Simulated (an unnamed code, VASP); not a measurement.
**One calculation of KCl, two programs**

```
K Cl
1.0
     0.00000   -3.12070   -3.33915
    -3.12070    0.00000   -3.33915
     3.12070    3.12070   -6.67831
K Cl
2 2
Direct
  0.50000 0.50000 0.50000
  0.00000 0.00000 0.00000
  0.75000 0.75000 0.75000
  0.25000 0.25000 0.25000
```

Change from the starting cell: mode 7 frozen in at +0.000 Å, normal strain along z +0.0700.

Alike in both runs: task single point; functional PBEsol; k mesh 6 × 6 × 6; occupations gaussian, width 0.05 eV; no spin polarisation.

|  | VASP | unnamed code |
| --- | --- | --- |
| version | VASP 6.6.1 | unnamed code |
| potentials or method | VASP PAW PBE potentials, release 64 (K_sv, Cl) | scalar-relativistic, plane waves, PAW |
| plane-wave cutoff (eV) | 520 | 420 |
| valence electrons in the cell | 32 | 32 |

|  | VASP | unnamed code | unnamed code less VASP |
| --- | --- | --- | --- |
| gap on the k mesh at the Fermi level (eV) | 4.87 | 4.88 | +0.004 |
| least direct gap on the mesh (eV) | 4.87 | 4.88 | +0.004 |
| pressure (GPa) | -0.8 | -0.8 | -0.03 |
| traceless stress, the component that is largest in VASP (GPa) | -0.99 | -0.96 | +0.028 |

VASP's potentials were made for PBE, not for PBEsol.

Run times:

|  | VASP | unnamed code |
| --- | --- | --- |
| wall time | not given | 5.2 s |
| run on | 1 core | 1 thread |
| processor | Intel Xeon 8259CL | Intel Xeon 6975P-C (Granite Rapids) |
| launch command | `mpirun -np 1 vasp_std > vasp.out` | `dft run input.yaml --threads 1 --pin off --max-ram 2048MiB --backend cpu --events-out ev --progress --plain --runs-dir out` |

Each run was timed once on a host shared with other jobs, which can slow it. A run may also have computed things that aren't shown. The unnamed code was a development build. These times show the scale of the cost.
